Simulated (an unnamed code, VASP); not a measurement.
**Two plane-wave programs on CdS**

```xyz
4
Lattice="4.1245 0.0000 0.0000 -2.0623 3.5720 0.0000 0.0000 0.0000 6.7092" Properties=species:S:1:pos:R:3 pbc="T T T"
Cd    0.0000    2.3813   -0.2471
Cd    2.0623    1.1907    3.1075
S     0.0000    2.3813    2.7765
S     2.0623    1.1907    6.1311
```

Change from the starting cell: polar distortion scaled by 0.40.

Alike in both runs: task single point; functional PBEsol; k mesh 9 × 9 × 4; no spin polarisation.

|  | VASP | unnamed code |
| --- | --- | --- |
| version | VASP 6.6.1 | unnamed code |
| potentials or method | VASP PAW PBE potentials, release 64 (Cd_sv_GW, S) | scalar-relativistic, plane waves, PAW |
| plane-wave cutoff (eV) | 630 | 420 |
| occupations | gaussian, width 0.01 eV | fixed |
| valence electrons in the cell | 52 | 52 |

VASP gave:

```
gap on the k mesh at the Fermi level (eV)                     : 1.31
least direct gap on the mesh (eV)                             : 1.31
pressure (GPa)                                                : 2.7
traceless stress, the component that is largest in VASP (GPa) : -5.96
rms of the force components (eV/Å)                            : 0.345
```

Question: Which values does the unnamed code return?

Answer: gap on the k mesh at the Fermi level (eV): 1.31; least direct gap on the mesh (eV): 1.31; pressure (GPa): 2.8; traceless stress, the component that is largest in VASP (GPa): -5.97; rms of the force components (eV/Å): 0.346.

VASP's potentials were made for PBE, not for PBEsol, and the unnamed code warns of the same on its side. Atom by atom the forces differ by 0.002 eV/Å (rms over components).

How long it took:

|  | VASP | unnamed code |
| --- | --- | --- |
| wall time | not given | 4.1 s |
| run on | 1 core | 4 threads |
| processor | Intel Xeon 6975P-C (Granite Rapids) | Intel Xeon 6975P-C (Granite Rapids) |
| launch command | `mpirun -np 1 vasp_std > vasp.out` | `dft run input.yaml --threads 4 --pin off --max-ram 10240MiB --backend cpu --events-out ev --progress --plain --runs-dir out` |

Each run was timed once on a shared host, so it is rough. A run may also have computed things that aren't shown. The unnamed code was a development build.
